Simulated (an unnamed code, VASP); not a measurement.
# One calculation of Rb, two programs

INCAR

```
PREC     = Accurate       # precision mode
ENCUT    = 520            # plane-wave cutoff, eV
EDIFF    = 1E-6           # SCF threshold, eV
ISMEAR   = 0              # smearing method
SIGMA    = 0.15           # smearing width, eV
LREAL    = False          # projectors in reciprocal space
LASPH    = True           # aspherical terms in the spheres
NELM     = 100            # most SCF steps
ALGO     = Fast           # electronic algorithm
ISIF     = 2              # what is computed and relaxed
LWAVE    = False          # write WAVECAR
LCHARG   = False          # write CHGCAR
GGA      = PE             # functional
IVDW     = 12             # dispersion correction
NBANDS   = 16             # bands
```

KPOINTS

```
regular mesh
0
Gamma
  12 12 6
```

The input POSCAR:

```
Rb
1.0
    2.4027652016     -4.2050670685      0.0000000000
    2.4027652016      4.2050670685      0.0000000000
    0.0000000000      0.0000000000      8.2994608727
Rb
2
Direct
    0.8359965595      0.1640034405      0.7500000000
    0.1640034405      0.8359965595      0.2500000000
```

Input for the unnamed code:

```yaml
crystal:
  lattice:
    - [2.4027652016, -4.2050670685, 0.0]
    - [2.4027652016, 4.2050670685, 0.0]
    - [0.0, 0.0, 8.2994608727]
  atoms:
    - { symbol: Rb, position: [0.8359965595, 0.1640034405, 0.75] }
    - { symbol: Rb, position: [0.1640034405, 0.8359965595, 0.25] }
basis:
  ecutwfc: 420
kpoints:
  mp_grid: { grid: [12, 12, 6] }
hamiltonian:
  xc: pbe
  dispersion: d3bj
scf:
  occupations: { method: gaussian, width: 0.15 }
output:
  forces: true
  stress: true
  eigenvalues: true
```

Change from the starting cell: volume 83.856 Å^3 an atom, stretch along c over the lengths across it, relative to the relaxed cell 1.0625.

Alike in both runs: task single point; functional PBE; dispersion D3(BJ); k mesh 12 × 12 × 6; occupations gaussian, width 0.15 eV; no spin polarisation.

|  | VASP | unnamed code |
| --- | --- | --- |
| version | VASP 6.6.1 | unnamed code |
| potentials or method | VASP PAW PBE potentials, release 64 (Rb_sv) | scalar-relativistic, plane waves, PAW |
| plane-wave cutoff (eV) | 520 | 420 |
| valence electrons in the cell | 18 | 18 |

```csv
,VASP,unnamed code,unnamed code less VASP
gap on the k mesh at the Fermi level (eV),none,none,-
pressure (GPa),0.1,0.1,0.00
"traceless stress, the component that is largest in VASP (GPa)",-0.18,-0.18,0.000
```

A gap of «none» marks a metal or a gap that the smearing closes.

Time and hardware:

|  | unnamed code | VASP |
| --- | --- | --- |
| wall time | 15 s | not given |
| run on | 1 thread | 1 core |
| processor | Arm Neoverse V2 | Intel Xeon 8259CL |
| launch command | `dft run input.yaml --threads 1 --pin off --max-ram 2048MiB --backend cpu --events-out ev --progress --plain --runs-dir out` | `mpirun -np 1 vasp_std > vasp.out` |

Each time is that of a single run on a host shared with other jobs, which can slow it. A time includes anything else that the run computed. The unnamed code was a development build. These times show the scale of the cost.
